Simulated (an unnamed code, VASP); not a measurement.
# Eu in VASP and in the unnamed code

INCAR

```
SYSTEM = Eu
ALGO = Fast
EDIFF = 1E-6
ENCUT = 520
GGA = PE
ISIF = 2
ISMEAR = 0
ISPIN = 2
LASPH = .TRUE.
LCHARG = .FALSE.
LMAXMIX = 6
LORBIT = 11
LREAL = .FALSE.
LWAVE = .FALSE.
MAGMOM = 7.7
NBANDS = 18
NELM = 150
PREC = Accurate
SIGMA = 0.05
```

Contents of KPOINTS:

```
k-points
0
G
  14 14 14
  0 0 0
```

The input POSCAR:

```
Eu
1.0
   -2.1910580101      2.1910580101      2.1910580101
    2.1910580101     -2.1910580101      2.1910580101
    2.1910580101      2.1910580101     -2.1910580101
Eu
1
Direct
    0.0000000000      0.0000000000      0.0000000000
```

Input for the unnamed code:

```yaml
crystal:
  lattice:
    - [-2.1910580101, 2.1910580101, 2.1910580101]
    - [2.1910580101, -2.1910580101, 2.1910580101]
    - [2.1910580101, 2.1910580101, -2.1910580101]
  atoms:
    - { symbol: Eu, position: [0.0, 0.0, 0.0], spin: 7.7 }
basis:
  ecutwfc: 420
  ecutrho_ratio: 4
kpoints:
  mp_grid: { grid: [14, 14, 14] }
hamiltonian:
  xc: pbe
scf:
  occupations: { method: gaussian, width: 0.05 }
output:
  forces: true
  stress: true
  eigenvalues: true
  populations: true
magnetization:
  spin_polarized: true
```

Alike in both runs: task single point; functional PBE; k mesh 14 × 14 × 14; occupations gaussian, width 0.05 eV; collinear spin.

```csv
,VASP,unnamed code
version,VASP 6.6.1,unnamed code
potentials or method,"VASP PAW PBE potentials, release 64 (Eu)","scalar-relativistic, plane waves, PAW"
plane-wave cutoff (eV),520,420
valence electrons in the cell,17,17
```

|  | VASP | unnamed code | unnamed code less VASP |
| --- | --- | --- | --- |
| gap on the k mesh at the Fermi level (eV) | none | none | - |
| pressure (GPa) | -0.4 | 0.0 | +0.39 |
| net moment per atom (μB) | 7.23 | 7.23 | +0.003 |
| size of the moment on the site where the two differ most (μB) | 6.66 | 7.00 | +0.340 |

Site moments also hang on the region over which each program counts them. A gap of «none» marks a metal or a gap that the smearing closes. With one functional, cell and mesh, what is left measures potentials, basis and numerics. The unnamed code's warnings: given moment on shells.

Neither program's run includes spin-orbit coupling.
